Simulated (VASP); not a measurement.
# SiC3 (P1) in VASP: single point with r2SCAN

Aim: the single point of SiC3 with r2SCAN.

Program: VASP 6.6.1. These are calculated values, not measurements. Logs are shortened: lines on timing, memory, paths and dates and some standing lists are left out, and cuts for length are marked.

## Step 1: The cell of the first run

The typed cell holds 32 atoms: a = 5.648 Å, b = 5.648 Å, c = 8.261 Å, α = 90.00°, β = 90.00°, γ = 90.00°.

## Step 2: Single point, r2SCAN

POSCAR

```
SiC3
1.0
    5.6482810000      0.0000000000      0.0000000000
    0.0000000000      5.6482810000      0.0000000000
    0.0000000000      0.0000000000      8.2612330000
C Si
24 8
Direct
    0.2590480183      0.0044648983      0.3870646186
    0.2572373789      0.2524412295     -0.0087818610
    0.0066572467      0.2454095326      0.1095705689
    0.2443860353     -0.0067011539      0.8914531281
    0.2494776729      0.2512624637      0.4953839215
    0.0107257412      0.2583830372      0.6001435863
    0.2445942403      0.5078607102      0.3838390710
    0.2536612467      0.7602174892     -0.0014597095
   -0.0154454072      0.7594386682      0.1159779660
    0.2437833741      0.4993205898      0.8931253967
    0.2404368692      0.7550594597      0.4892776901
   -0.0238660222      0.7642944818      0.5984202358
    0.7469662009      0.0146288756      0.3903966878
    0.7695141230      0.2612014169     -0.0038927603
    0.5052059202      0.2648984709      0.0933524088
    0.7484684278      0.0013797118      0.8949190756
    0.7531348033      0.2528208140      0.4938023174
    0.4903879605      0.2504618662      0.6003017951
    0.7627471084      0.4883873518      0.3846090529
    0.7447366730      0.7743118659      0.0007750659
    0.4932268773      0.7707452940      0.1084657702
    0.7519804698      0.5164215449      0.8918104598
    0.7499370162      0.7549555343      0.4916807213
    0.4979026362      0.7486490137      0.5946314551
   -0.0082915492      0.0143183386      0.2488115273
    0.0020618663     -0.0144227952      0.7501228933
    0.0120436643      0.4961300615      0.2373142121
   -0.0071437664      0.5114481733      0.7436410521
    0.5127094420      0.0352491315      0.2474048365
    0.4890546345     -0.0151244246      0.7507822380
    0.4834169901      0.5384854259      0.2430067037
    0.4949403190      0.5012854353      0.7412040067
```

INCAR.step1

```
PREC = Accurate
ENCUT = 520
ISMEAR = -1
SIGMA = 0.086
LREAL = Auto
LASPH = T
NELM = 100
NBANDS = 86
GGA = PE
ALGO = Normal
EDIFF = 1E-4
LWAVE = T
LCHARG = F
```

INCAR.step2

```
PREC = Accurate
ENCUT = 520
EDIFF = 1E-6
ISMEAR = -1
SIGMA = 0.086
LREAL = Auto
LASPH = T
NELM = 100
ALGO = Normal
ISIF = 2
LWAVE = F
LCHARG = F
METAGGA = R2SCAN
LMIXTAU = T
NBANDS = 86
ISTART = 1
```

KPOINTS

```
Automatic mesh
0
Gamma
  2 2 2
```

Potentials or basis: VASP PAW PBE potentials, release 64 (C, Si).

Run with:

```
cat potpaw_PBE.64/C/POTCAR potpaw_PBE.64/Si/POTCAR > POTCAR
cp INCAR.step1 INCAR
mpirun -np 1 vasp_std > vasp.out
cp INCAR.step2 INCAR
mpirun -np 1 vasp_std > vasp.out
```

OUTCAR:

```text
PREC = Accurate
   ENCUT = 520
   EDIFF = 1E-6
   ISMEAR = -1
   LREAL = Auto
   LASPH = T
   NELM = 100
   ISIF = 2
   METAGGA = R2SCAN
   ISTART = 1

 ion  position               nearest neighbor table
   1  0.259  0.004  0.387-  11 1.65   5 1.66  29 1.85  25 1.89
   2  0.257  0.252  0.991-  10 1.61  15 1.64   4 1.68   3 1.72
   3  0.007  0.245  0.110-  14 1.64   2 1.72  25 1.74  27 1.77
   4  0.244  0.993  0.891-   8 1.59   2 1.68  26 1.80  30 1.81
   5  0.249  0.251  0.495-   6 1.60  18 1.61   1 1.66   7 1.72
   6  0.011  0.258  0.600-   5 1.60  17 1.70  28 1.86  26 1.98
[... 30 lines left out ...]
  31  0.483  0.538  0.243-  21 1.72   7 1.79  15 1.98  19 1.98  27 2.67  29 2.81  29 2.85  27 3.00

  32  0.495  0.501  0.741-  18 1.83  24 1.85  10 1.89  22 1.91  30 2.73  28 2.81  28 2.84  30 2.92

  LATTYP: Found a simple tetragonal cell.
 ALAT       =     5.6482810000
 C/A-ratio  =     1.4626101286

  Lattice vectors:

 A1 = (   5.6482810000,   0.0000000000,   0.0000000000)
 A2 = (   0.0000000000,   5.6482810000,   0.0000000000)
 A3 = (   0.0000000000,   0.0000000000,   8.2612330000)

Analysis of symmetry for initial positions (statically):
=====================================================================
 Subroutine PRICEL returns:
 Original cell was already a primitive cell.

 Routine SETGRP: Setting up the symmetry group for a
 simple tetragonal supercell.

 Subroutine GETGRP returns: Found  1 space group operations
 (whereof  1 operations were pure point group operations)
 out of a pool of 16 trial point group operations.

The static configuration has the point symmetry C_1 .

Analysis of symmetry for dynamics (positions and initial velocities):
=====================================================================
 Subroutine PRICEL returns:
 Original cell was already a primitive cell.

 Routine SETGRP: Setting up the symmetry group for a
 simple tetragonal supercell.

 Subroutine GETGRP returns: Found  1 space group operations
 (whereof  1 operations were pure point group operations)
 out of a pool of 16 trial point group operations.

The dynamic configuration has the point symmetry C_1 .

 Subroutine INISYM returns: Found  1 space group operations
[... 139 lines left out ...]
   NELM   =    100;   NELMIN=  2; NELMDL=  0     # of ELM steps
   EDIFF  = 0.1E-05   stopping-criterion for ELM
   LREAL  =      T    real-space projection
   EDIFFG = 0.1E-04   stopping-criterion for IOM
   NSW    =      0    number of steps for IOM
   IBRION =     -1    ionic relax: 0-MD 1-quasi-New 2-CG
   NFREE  =      0    steps in history (QN), initial steepest desc. (CG)
   ISIF   =      2    stress and relaxation
   ISYM   =      2    0-nonsym 1-usesym 2-fastsym
   POTIM  = 0.5000    time-step for ionic-motion
   TEBEG  =    0.0;   TEEND  =   0.0 temperature during run
   PSTRESS=    0.0 pullay stress
   NELECT =     128.0000    total number of electrons
   NUPDOWN=      -1.0000    fix difference up-down
   EMIN   =  10.00;   EMAX   =-10.00  energy-range for DOS
   EFERMI =   0.00;   METHOD = LEGACY
   ISMEAR =    -1;   SIGMA  =   0.09  broadening in eV -4-tet -1-fermi 0-gaus
   EFERMI_NEDOS =   21; number of points for ismear=-14 and -15
   IALGO  =     38    algorithm
   IMIX   =      4    mixing-type and parameters
     AMIX     =   0.40;   BMIX     =  1.00
     AMIX_MAG =   1.60;   BMIX_MAG =  1.00
  volume/ion in A,a.u.               =       8.24        55.58
  Fermi-wavevector in a.u.,A,eV,Ry     =   1.286824  2.431744 22.530089  1.655915
  Thomas-Fermi vector in A             =   2.418875
   LORBIT       =      0    0 simple, 1 ext, 2 COOP (PROOUT), +10 PAW based schemes
   METAGGA = R2SCAN    functional components
   LHFCALC =     F    Hartree Fock is set to
   AEXX    =    0.0000 exact exchange contribution
   IVDW    =     0    specifies the selected vdW correction
   LEPSILON=     F    determine dielectric tensor
   LRPA    =     F    only Hartree local field effects (RPA)
 non-spin polarized calculation
  energy-cutoff  :      520.00
  volume of cell :      263.56
 maximum number of plane-waves:      7134
   NGX = 21   NGY = 21   NGZ = 31

 number of electron     127.9999998 magnetization

 Free energy of the ion-electron system (eV)
  ---------------------------------------------------
  ext. energy  EPLUGINS =         0.00000000
  ---------------------------------------------------
  free energy    TOTEN  =      -290.06738318 eV

  energy without entropy =     -290.06731656  energy(sigma->0) =     -290.06734987

 E-fermi :   9.9305     XC(G=0): -12.6863

 val. band max:        9.1352838325   @ k =   0.0000   0.0000   0.0000
 cond. band min:      10.7117426724   @ k =   0.0000   0.0000   0.0000
 fundamental gap:      1.5764588399
 Fermi energy:         9.9305399166

 k-point     1 :       0.0000    0.0000    0.0000
  band No.  band energies     occupation
      1     -10.4519      2.00000
      2      -9.4101      2.00000
      3      -7.5885      2.00000
      4      -7.5443      2.00000
      5      -7.2978      2.00000
      6      -7.0383      2.00000
[... 621 lines left out ...]
     75      14.7030      0.00000
     76      14.8632      0.00000
 [bands above 76 left out]

------------------------ aborting loop because EDIFF is reached ----------------------------------------

  FORCE on cell =-STRESS in cart. coord.  units (eV):
  Direction    XX          YY          ZZ          XY          YZ          ZX
  --------------------------------------------------------------------------------------
  -------------------------------------------------------------------------------------
  Total       -9.3658406     -8.7698377    -11.5300508      1.1449544     -1.0786089     -1.3021166
  in kB      -56.9350736    -53.3119633    -70.0913369      6.9601934     -6.5568780     -7.9155847
  external PRESSURE =     -60.1127913 kB  Pullay stress =       0.0000000 kB

 VOLUME and BASIS-vectors are now :
 -----------------------------------------------------------------------------
  energy-cutoff  :      520.00
  volume of cell :      263.56
      direct lattice vectors                 reciprocal lattice vectors
     5.648281000  0.000000000  0.000000000     0.177045016  0.000000000  0.000000000
     0.000000000  5.648281000  0.000000000     0.000000000  0.177045016  0.000000000
     0.000000000  0.000000000  8.261233000     0.000000000  0.000000000  0.121047306

 POSITION                                       TOTAL-FORCE (eV/Angst)
 -----------------------------------------------------------------------------------
      1.46318      0.02522      3.19763        -1.836208      0.676317     -0.587529
      1.45295      1.42586      8.18868        -0.164215     -0.269573      0.765086
      0.03760      1.38614      0.90519         0.368619      1.568459     -3.278312
      1.38036      5.61043      7.36450         0.550272     -0.068325      0.015819
      1.40912      1.41920      4.09248         0.287699      0.141314     -0.153706
      0.06058      1.45942      4.95793        -0.971603     -0.960182      1.669722
[... 24 lines left out ...]
      2.73048      3.04152      2.00753         3.499183     -4.693811      1.054210
      2.79556      2.83140      6.12326         0.294102     -0.378155      0.961031
 -----------------------------------------------------------------------------------
    total drift:                                0.028693     -0.025349     -0.009607

  FREE ENERGIE OF THE ION-ELECTRON SYSTEM (eV)
  ---------------------------------------------------
  free  energy   TOTEN  =      -290.0673831836 eV

  energy  without entropy=     -290.0673165565  energy(sigma->0) =     -290.06734987
```

OUTCAR.step1:

```text
PREC = Accurate
   ENCUT = 520
   ISMEAR = -1
   LREAL = Auto
   LASPH = T
   NELM = 100
[... 935 lines left out ...]
      1.40912      1.41920      4.09248         0.278843      0.150246     -0.156630
      0.06058      1.45942      4.95793        -0.926601     -0.966217      1.306869
[... 24 lines left out ...]
      2.73048      3.04152      2.00753         3.398813     -4.573692      1.065169
      2.79556      2.83140      6.12326         0.285991     -0.342950      0.969618
 -----------------------------------------------------------------------------------
    total drift:                                0.026739     -0.023934     -0.008931

  FREE ENERGIE OF THE ION-ELECTRON SYSTEM (eV)
  ---------------------------------------------------
  free  energy   TOTEN  =      -245.1847833882 eV

  energy  without entropy=     -245.1844858644  energy(sigma->0) =     -245.18463463
```

OSZICAR.step1:

```text
N       E                     dE             d eps       ncg     rms          rms(c)
DAV:   1     0.395387393738E+03    0.39539E+03   -0.62237E+04  1376   0.139E+03
DAV:   2    -0.221538557342E+03   -0.61693E+03   -0.58038E+03  1688   0.253E+02
DAV:   3    -0.260442812726E+03   -0.38904E+02   -0.38292E+02  1712   0.596E+01
DAV:   4    -0.261421388210E+03   -0.97858E+00   -0.97404E+00  1728   0.951E+00
DAV:   5    -0.261445925462E+03   -0.24537E-01   -0.24507E-01  1696   0.153E+00    0.290E+01
DAV:   6    -0.246852710062E+03    0.14593E+02   -0.37769E+01  1600   0.159E+01    0.145E+01
DAV:   7    -0.245358543543E+03    0.14942E+01   -0.41323E+00  1720   0.608E+00    0.644E+00
DAV:   8    -0.245185066565E+03    0.17348E+00   -0.71747E-01  1656   0.260E+00    0.136E+00
DAV:   9    -0.245182596342E+03    0.24702E-02   -0.78185E-02  1768   0.958E-01    0.433E-01
DAV:  10    -0.245184356615E+03   -0.17603E-02   -0.11856E-02  1648   0.374E-01    0.149E-01
DAV:  11    -0.245184697149E+03   -0.34053E-03   -0.87591E-04  1704   0.112E-01    0.632E-02
DAV:  12    -0.245184783388E+03   -0.86239E-04   -0.19721E-04  1144   0.508E-02
   1 F= -.24518478E+03 E0= -.24518463E+03  d E =-.297524E-03
```

Run time: 28 min. Hardware: 1 thread of Intel Xeon 8259CL, shared host; peak memory 0.4 GiB.

What came out:

* Free energy: -290.0674 eV
* Pressure: -6.0 GPa
* Largest force: 5.949 eV/Å
* Band gap on the k mesh: 1.58 eV

Forces on the atoms (eV/Å):
```
C   -1.836  0.676 -0.588
C   -0.164 -0.270  0.765
C    0.369  1.568 -3.278
C    0.550 -0.068  0.016
C    0.288  0.141 -0.154
C   -0.972 -0.960  1.670
C    0.674  0.308  1.057
C   -0.848 -0.386  0.927
C    0.601 -0.075 -1.764
C    0.611  0.937 -1.538
C    0.717  0.309  0.169
C    1.976 -1.664 -0.058
C    1.162 -0.386  0.201
C   -2.283 -0.031 -0.012
C   -0.138  1.334  1.682
C    0.261  0.899 -1.430
C   -0.226  0.206  0.409
C    0.702 -0.605  1.446
C   -2.161  1.563 -0.982
C    0.149 -2.059  0.702
C    0.544  2.016 -1.609
C   -0.510 -0.465 -0.927
C   -0.797 -0.117  0.017
C   -0.465 -0.083  1.073
Si   1.973 -2.214  1.580
Si  -1.453  3.443 -0.762
Si  -2.476  1.300  1.632
Si   0.573 -0.808  0.071
Si  -2.289 -1.616 -0.781
Si   1.676  2.178 -1.548
Si   3.499 -4.694  1.054
Si   0.294 -0.378  0.961
```

Stress tensor (GPa, compression positive):
```
-5.69  0.70 -0.79
 0.70 -5.33 -0.66
-0.79 -0.66 -7.01
```

Levels at points of the mesh, in eV from the valence-band top:
| k point | band 62 | band 63 | band 64 | band 65 | band 66 | band 67 |
| --- | --- | --- | --- | --- | --- | --- |
| (0.00, 0.00, 0.00) | -0.72 | -0.10 | 0.00 | 1.58 | 1.74 | 1.80 |
| (0.50, 0.00, 0.00) | -1.08 | -0.47 | -0.26 | 2.46 | 2.77 | 2.87 |
| (0.00, 0.50, 0.00) | -1.03 | -0.46 | -0.18 | 2.66 | 2.70 | 2.97 |
| (0.50, 0.50, 0.00) | -2.20 | -2.09 | -2.01 | 2.49 | 2.68 | 2.75 |
| (0.00, 0.00, 0.50) | -0.74 | -0.68 | -0.66 | 1.87 | 1.94 | 3.02 |
| (0.50, 0.00, 0.50) | -0.72 | -0.65 | -0.60 | 2.31 | 2.52 | 2.73 |
| (0.00, 0.50, 0.50) | -0.83 | -0.62 | -0.57 | 2.51 | 2.61 | 2.73 |
| (0.50, 0.50, 0.50) | -2.39 | -2.22 | -2.07 | 3.30 | 3.56 | 3.60 |

Caveat: the k points lie up to 0.56 Å⁻¹ apart; the atoms stand as in a frame of molecular dynamics; the PAW data sets were made with another functional, which shifts forces and pressure a little. A k mesh can miss the band edges.
